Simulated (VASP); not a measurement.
# As (R-3m) in VASP: notebook

Runs on As. Level: LDA. Tasks: relaxation of cell and atoms.

All numbers are computed with VASP 6.6.1; they aren't measurements. Logs are shortened: lines on timing, memory, paths and dates and some standing lists are left out, and cuts for length are marked.

## (1) The cell of the first run

Symmetry: R-3m, No. 166, trigonal system. The conventional cell has a = 3.685 Å, b = 3.685 Å, c = 10.327 Å, α = 90.00°, β = 90.00°, γ = 120.00°. As (site symmetry 3m) has 6 As at 2.46 to 3.07 Å within 3.2 Å.

## (2) Relaxation of cell and atoms, LDA

File INCAR:

```
SYSTEM = As
PREC     = Accurate       ! precision mode
ENCUT    = 600            ! plane-wave cutoff, eV
EDIFF    = 1E-6           ! SCF threshold, eV
ISMEAR   = -1             ! smearing method
SIGMA    = 0.05           ! smearing width, eV
LREAL    = .FALSE.        ! projectors in reciprocal space
LASPH    = .TRUE.         ! aspherical terms in the spheres
NELM     = 60             ! most SCF steps
ALGO     = Normal         ! electronic algorithm
ISIF     = 3              ! what is computed and relaxed
LWAVE    = .FALSE.        ! write WAVECAR
LCHARG   = .FALSE.        ! write CHGCAR
GGA      = CA             ! functional
IBRION   = 2              ! ionic algorithm
NSW      = 100            ! ionic steps
EDIFFG   = -0.005         ! ionic threshold
```

File KPOINTS:

```
regular mesh
0
G
  11 11 11
  0 0 0
```

File POSCAR:

```
As
1.0
    1.8424025153      1.0637115881      3.4423263150
   -1.8424025153      1.0637115881      3.4423263150
    0.0000000000     -2.1274231763      3.4423263150
As
2
Direct
    0.7740000000      0.7740000000      0.7740000000
    0.2260000000      0.2260000000      0.2260000000
```

Potentials or basis: VASP PAW LDA potentials, release 64 (As).

Started as:

```sh
cat potpaw_LDA.64/As/POTCAR > POTCAR
mpirun -np 1 vasp_std > vasp.out
```

OUTCAR:

```text
SYSTEM = As
   PREC = Accurate
   ENCUT = 600
   EDIFF = 1E-6
   ISMEAR = -1
   LREAL = .FALSE.
   LASPH = .TRUE.
   NELM = 60
   ISIF = 3
   GGA = CA
   IBRION = 2
   NSW = 100
   EDIFFG = -0.005

 ion  position               nearest neighbor table
   1  0.774  0.774  0.774-   2 2.46   2 2.46   2 2.46
   2  0.226  0.226  0.226-   1 2.46   1 2.46   1 2.46

  LATTYP: Found a trigonal (rhomboedric) cell.
 ALAT       =     4.0466702151
 COS(alpha) =     0.5854247172

  Lattice vectors:

 A1 = (   1.8424025153,   1.0637115881,   3.4423263150)
 A2 = (  -1.8424025153,   1.0637115881,   3.4423263150)
 A3 = (   0.0000000000,  -2.1274231763,   3.4423263150)

Analysis of symmetry for initial positions (statically):
=====================================================================
 Subroutine PRICEL returns:
 Original cell was already a primitive cell.

 Routine SETGRP: Setting up the symmetry group for a
 trigonal (rhombohedral) supercell.

 Subroutine GETGRP returns: Found 12 space group operations
 (whereof 12 operations were pure point group operations)
 out of a pool of 12 trial point group operations.

The static configuration has the point symmetry D_3d.

Analysis of symmetry for dynamics (positions and initial velocities):
=====================================================================
 Subroutine PRICEL returns:
 Original cell was already a primitive cell.

 Routine SETGRP: Setting up the symmetry group for a
 trigonal (rhombohedral) supercell.

 Subroutine GETGRP returns: Found 12 space group operations
 (whereof 12 operations were pure point group operations)
 out of a pool of 12 trial point group operations.

The dynamic configuration has the point symmetry D_3d.

 Subroutine INISYM returns: Found 12 space group operations
 (whereof 12 operations are pure point group operations),
 and found     1 'primitive' translations

----------------------------------------------------------------------------------------

                                     Primitive cell

  volume of cell :      40.4773

  direct lattice vectors                    reciprocal lattice vectors
     1.842402515  1.063711588  3.442326315     0.271384779  0.156684075  0.096833741
    -1.842402515  1.063711588  3.442326315    -0.271384779  0.156684075  0.096833741
     0.000000000 -2.127423176  3.442326315     0.000000000 -0.313368151  0.096833741

  length of vectors
     4.046670215  4.046670215  4.046670215     0.327988371  0.327988371  0.327988371

  position of ions in fractional coordinates (direct lattice)
     0.774000000  0.774000000  0.774000000
     0.226000000  0.226000000  0.226000000

  ion indices of the primitive-cell ions
   primitive index   ion index
                 1           1
                 2           2

----------------------------------------------------------------------------------------

 KPOINTS: regular mesh

Automatic generation of k-mesh.
 Grid dimensions read from file:
 generate k-points for:   11   11   11

 Generating k-lattice:

  Cartesian coordinates                     Fractional coordinates (reciprocal lattice)
     0.024671344  0.014244007  0.008803067     0.090909091 -0.000000000 -0.000000000
    -0.024671344  0.014244007  0.008803067    -0.000000000  0.090909091 -0.000000000
     0.000000000 -0.028488014  0.008803067     0.000000000  0.000000000  0.090909091

  Length of vectors
     0.029817125  0.029817125  0.029817125

  Shift w.r.t. Gamma in fractional coordinates (k-lattice)
     0.000000000  0.000000000  0.000000000

 Subroutine IBZKPT returns following result:
 ===========================================

 Found    146 irreducible k-points:

 Following reciprocal coordinates:
            Coordinates               Weight
  0.000000  0.000000  0.000000      1.000000
  0.090909  0.000000  0.000000      6.000000
  0.181818  0.000000  0.000000      6.000000
  0.272727  0.000000  0.000000      6.000000
  0.363636  0.000000  0.000000      6.000000
  0.454545  0.000000  0.000000      6.000000
[... 16 lines left out ...]
 -0.272727  0.181818  0.000000     12.000000
 -0.181818  0.181818  0.000000      6.000000
 [... further k-points ...]
   k-points           NKPTS =    146   k-points in BZ     NKDIM =    146   number of bands    NBANDS=      9
   number of dos      NEDOS =    301   number of ions     NIONS =      2
   total plane-waves  NPLWV =  32768
   dimension x,y,z NGX =    32 NGY =   32 NGZ =   32
   dimension x,y,z NGXF=    64 NGYF=   64 NGZF=   64
   ions per type =               2
   NGX,Y,Z   is equivalent  to a cutoff of  13.15, 13.15, 13.15 a.u.
   NGXF,Y,Z  is equivalent  to a cutoff of  26.29, 26.29, 26.29 a.u.
 SYSTEM =  As
   PREC   = accura    normal or accurate (medium, high low for compatibility)
   ISTART =      0    job   : 0-new  1-cont  2-samecut
   ICHARG =      2    charge: 1-file 2-atom 10-const
   ISPIN  =      1    spin polarized calculation?
   LNONCOLLINEAR =      F non collinear calculations
   LSORBIT =      F    spin-orbit coupling
   LASPH  =      T    aspherical Exc in radial PAW
   ENCUT  =  600.0 eV  44.10 Ry    6.64 a.u.   8.08  8.08  8.08*2*pi/ulx,y,z
   NELM   =     60;   NELMIN=  2; NELMDL= -5     # of ELM steps
   EDIFF  = 0.1E-05   stopping-criterion for ELM
   LREAL  =      F    real-space projection
   EDIFFG = -.5E-02   stopping-criterion for IOM
   NSW    =    100    number of steps for IOM
   IBRION =      2    ionic relax: 0-MD 1-quasi-New 2-CG
   NFREE  =      1    steps in history (QN), initial steepest desc. (CG)
   ISIF   =      3    stress and relaxation
   ISYM   =      2    0-nonsym 1-usesym 2-fastsym
   POTIM  = 0.5000    time-step for ionic-motion
   TEBEG  =    0.0;   TEEND  =   0.0 temperature during run
   PSTRESS=    0.0 pullay stress
   NELECT =      10.0000    total number of electrons
   NUPDOWN=      -1.0000    fix difference up-down
   EMIN   =  10.00;   EMAX   =-10.00  energy-range for DOS
   EFERMI =   0.00;   METHOD = LEGACY
   ISMEAR =    -1;   SIGMA  =   0.05  broadening in eV -4-tet -1-fermi 0-gaus
   EFERMI_NEDOS =   21; number of points for ismear=-14 and -15
   IALGO  =     38    algorithm
   IMIX   =      4    mixing-type and parameters
     AMIX     =   0.40;   BMIX     =  1.00
     AMIX_MAG =   1.60;   BMIX_MAG =  1.00
  volume/ion in A,a.u.               =      20.24       136.58
  Fermi-wavevector in a.u.,A,eV,Ry     =   1.027238  1.941198 14.357102  1.055217
  Thomas-Fermi vector in A             =   2.161172
   LORBIT       =      0    0 simple, 1 ext, 2 COOP (PROOUT), +10 PAW based schemes
   GGA     = CA    functional components
   LHFCALC =     F    Hartree Fock is set to
   AEXX    =    0.0000 exact exchange contribution
   IVDW    =     0    specifies the selected vdW correction
   LEPSILON=     F    determine dielectric tensor
   LRPA    =     F    only Hartree local field effects (RPA)
 conjugate gradient relaxation of ions
 non-spin polarized calculation
  energy-cutoff  :      600.00
  volume of cell :       40.48
 maximum number of plane-waves:      1378
   NGX = 17   NGY = 17   NGZ = 17

--------------------------------------- Ionic step        1  -------------------------------------------

 number of electron      10.0000000 magnetization

 Free energy of the ion-electron system (eV)
  ---------------------------------------------------
  ext. energy  EPLUGINS =         0.00000000
  ---------------------------------------------------
  free energy    TOTEN  =       -10.73255298 eV

  energy without entropy =      -10.73153241  energy(sigma->0) =      -10.73204270

------------------------ aborting loop because EDIFF is reached ----------------------------------------

  FORCE on cell =-STRESS in cart. coord.  units (eV):
  Direction    XX          YY          ZZ          XY          YZ          ZX
  --------------------------------------------------------------------------------------
  -------------------------------------------------------------------------------------
  Total        1.3870047      1.3870047      0.6820537      0.0000000     -0.0000000      0.0000000
  in kB       54.9005665     54.9005665     26.9971195      0.0000000     -0.0000000      0.0000000
  external PRESSURE =      45.5994175 kB  Pullay stress =       0.0000000 kB
[... 89 lines left out ...]
  FREE ENERGIE OF THE ION-ELECTRON SYSTEM (eV)
  ---------------------------------------------------
  free  energy   TOTEN  =       -10.7747887881 eV

  energy  without entropy=      -10.7738704232  energy(sigma->0) =      -10.77432961

[... ionic steps 4 to 10 ...]

--------------------------------------- Ionic step       11  -------------------------------------------

 number of electron      10.0000000 magnetization

------------------------ aborting loop because EDIFF is reached ----------------------------------------

  FORCE on cell =-STRESS in cart. coord.  units (eV):
  Direction    XX          YY          ZZ          XY          YZ          ZX
  --------------------------------------------------------------------------------------
  -------------------------------------------------------------------------------------
  Total        0.0041455      0.0041455      0.0154641      0.0000000     -0.0000000      0.0000000
  in kB        0.1626880      0.1626880      0.6068858      0.0000000     -0.0000000      0.0000000
  external PRESSURE =       0.3107539 kB  Pullay stress =       0.0000000 kB
[... 57 lines left out ...]
  energy  without entropy=      -10.7877139376  energy(sigma->0) =      -10.78805503

--------------------------------------- Ionic step       13  -------------------------------------------

 number of electron      10.0000000 magnetization

 Free energy of the ion-electron system (eV)
  ---------------------------------------------------
  ext. energy  EPLUGINS =         0.00000000
  ---------------------------------------------------
  free energy    TOTEN  =       -10.78840062 eV

  energy without entropy =      -10.78772224  energy(sigma->0) =      -10.78806143

 E-fermi :   6.0290     XC(G=0): -10.4059

 val. band max:        5.9300427447   @ k =   0.4545   0.0000   0.0000
 cond. band min:       6.1410016464   @ k =   0.3636   0.1818   0.1818
 fundamental gap:      0.2109589017
 Fermi energy:         6.0290311841

 k-point     1 :       0.0000    0.0000    0.0000
  band No.  band energies     occupation
      1      -9.3257      2.00000
      2       0.4730      2.00000
      3       3.5980      2.00000
      4       3.8608      2.00000
      5       3.8608      2.00000
      6       8.1641      0.00000
      7       9.1560      0.00000
      8       9.1560      0.00000
      9      12.4136      0.00000
[... 265 lines left out ...]
 k-point    24 :      -0.1818    0.1818    0.0000
  band No.  band energies     occupation
      1      -8.1048      2.00000
      2      -2.6487      2.00000
      3       1.8658      2.00000
      4       4.4936      2.00000
      5       4.5423      2.00000
      6       6.5752      0.00004
      7       7.0163      0.00000
      8       9.9040      0.00000
      9      11.3488      0.00000

 [... further k-points ...]

------------------------ aborting loop because EDIFF is reached ----------------------------------------

  FORCE on cell =-STRESS in cart. coord.  units (eV):
  Direction    XX          YY          ZZ          XY          YZ          ZX
  --------------------------------------------------------------------------------------
  -------------------------------------------------------------------------------------
  Total       -0.0093536     -0.0093536      0.0004441      0.0000000     -0.0000000      0.0000000
  in kB       -0.3667775     -0.3667775      0.0174125      0.0000000     -0.0000000      0.0000000
  external PRESSURE =      -0.2387142 kB  Pullay stress =       0.0000000 kB
[... 17 lines left out ...]
  FREE ENERGIE OF THE ION-ELECTRON SYSTEM (eV)
  ---------------------------------------------------
  free  energy   TOTEN  =       -10.7884006241 eV

  energy  without entropy=      -10.7877222441  energy(sigma->0) =      -10.78806143

 reached required accuracy - stopping structural energy minimisation
```

Run time: 87 s. Hardware: 1 thread of Intel Xeon 6975P-C (Granite Rapids), shared host; peak memory 0.2 GiB.

What came out:

```
Free energy                           : -10.7884 eV
Relaxed volume                        : 20.43 Å³/atom
Relaxed cell                          : a = 3.972 Å, b = 3.972 Å, c = 3.972 Å, α = 56.63°, β = 56.63°, γ = 56.63°
Space group after relaxing (to 0.1 Å) : R-3m (No. 166)
Energy gained by relaxing             : 27.9 meV/atom
Ionic steps                           : 13
Pressure after relaxing               : 0.0 GPa
Largest force after relaxing          : 0.005 eV/Å
Band gap on the k mesh                : zero (bands 5 and 6 overlap by 0.21 eV)
```

Forces in eV/Å, atoms in the order of the input:
```
As   0.000  0.000  0.005
As   0.000  0.000 -0.005
```

The path:
```csv
step,energy change (eV),largest force (eV/Å),pressure (GPa),volume (Å³)
1,0.0000,0.8008,4.56,40.48
2,-0.0116,0.3741,-4.42,43.94
3,-0.0422,0.1189,-0.68,42.28
4,-0.0422,0.1313,-0.59,42.24
5,-0.0471,0.1005,-0.40,41.90
6,-0.0549,0.0232,0.36,40.85
7,-0.0551,0.0077,0.57,40.63
8,-0.0547,0.0955,-0.73,41.05
9,-0.0557,0.0380,0.01,40.81
10,-0.0558,0.0009,0.04,40.83
11,-0.0558,0.0016,0.03,40.83
12,-0.0558,0.0025,0.03,40.82
13,-0.0558,0.0049,-0.02,40.86
```

Final structure:
```
CELL_PARAMETERS angstrom
1.88393 1.08769 3.32328
-1.88393 1.08769 3.32328
0.00000 -2.17538 3.32328
ATOMIC_POSITIONS crystal
As 0.76908 0.76908 0.76908
As 0.23092 0.23092 0.23092
```

## (3) Relaxation of cell and atoms, LDA

File INCAR:

```
PREC = Accurate ; ENCUT = 600
EDIFF = 1E-6 ; ISMEAR = -1
SIGMA = 0.05 ; LREAL = F
LASPH = T ; NELM = 80
ALGO = Normal ; ISIF = 3
LWAVE = F ; LCHARG = F
IBRION = 2 ; NSW = 100
EDIFFG = -0.005
```

File KPOINTS:

```
Automatic mesh
0
Gamma
  11 11 11
```

POSCAR is that of step 2.

Potentials or basis: VASP PAW LDA potentials, release 64 (As).

Started as:

```sh
cat potpaw_LDA.64/As/POTCAR > POTCAR
mpirun -np 1 vasp_std > vasp.out
```

Wall time 88 s (1 thread of Intel Xeon 6975P-C (Granite Rapids), shared host); peak memory 0.2 GiB.

Results (log left out):

| Item | Value |
| --- | --- |
| Free energy | -10.7884 eV |
| Relaxed volume | 20.43 Å³/atom |
| Relaxed cell | a = 3.972 Å, b = 3.972 Å, c = 3.972 Å, α = 56.63°, β = 56.63°, γ = 56.63° |
| Space group after relaxing (to 0.1 Å) | R-3m (No. 166) |
| Energy gained by relaxing | 27.9 meV/atom |
| Ionic steps | 13 |
| Pressure after relaxing | 0.0 GPa |
| Largest force after relaxing | 0.005 eV/Å |
| Band gap on the k mesh | zero (bands 5 and 6 overlap by 0.21 eV) |

Forces in eV/Å, atoms in the order of the input:
```
As   0.000  0.000  0.005
As   0.000  0.000 -0.005
```

The path:
| step | energy change (eV) | largest force (eV/Å) | pressure (GPa) | volume (Å³) |
| --- | --- | --- | --- | --- |
| 1 | 0.0000 | 0.8008 | 4.56 | 40.48 |
| 2 | -0.0116 | 0.3741 | -4.42 | 43.94 |
| 3 | -0.0422 | 0.1189 | -0.68 | 42.28 |
| 4 | -0.0422 | 0.1313 | -0.59 | 42.24 |
| 5 | -0.0471 | 0.1005 | -0.40 | 41.90 |
| 6 | -0.0549 | 0.0232 | 0.36 | 40.85 |
| 7 | -0.0551 | 0.0077 | 0.57 | 40.63 |
| 8 | -0.0547 | 0.0955 | -0.73 | 41.05 |
| 9 | -0.0557 | 0.0380 | 0.01 | 40.81 |
| 10 | -0.0558 | 0.0009 | 0.04 | 40.83 |
| 11 | -0.0558 | 0.0016 | 0.03 | 40.83 |
| 12 | -0.0558 | 0.0025 | 0.03 | 40.82 |
| 13 | -0.0558 | 0.0049 | -0.02 | 40.86 |

Final structure:
```
CELL_PARAMETERS angstrom
1.88393 1.08769 3.32328
-1.88393 1.08769 3.32328
0.00000 -2.17538 3.32328
ATOMIC_POSITIONS crystal
As 0.76908 0.76908 0.76908
As 0.23092 0.23092 0.23092
```

Levels at points of the mesh, in eV from the Fermi level:
| k point | band 1 | band 2 | band 3 | band 4 | band 5 | band 6 | band 7 | band 8 | band 9 |
| --- | --- | --- | --- | --- | --- | --- | --- | --- | --- |
| (0.00, 0.00, 0.00) | -15.35 | -5.56 | -2.43 | -2.17 | -2.17 | 2.14 | 3.13 | 3.13 | 6.38 |

The gap in the log of VASP goes by the Fermi energy; the results here count the filled bands.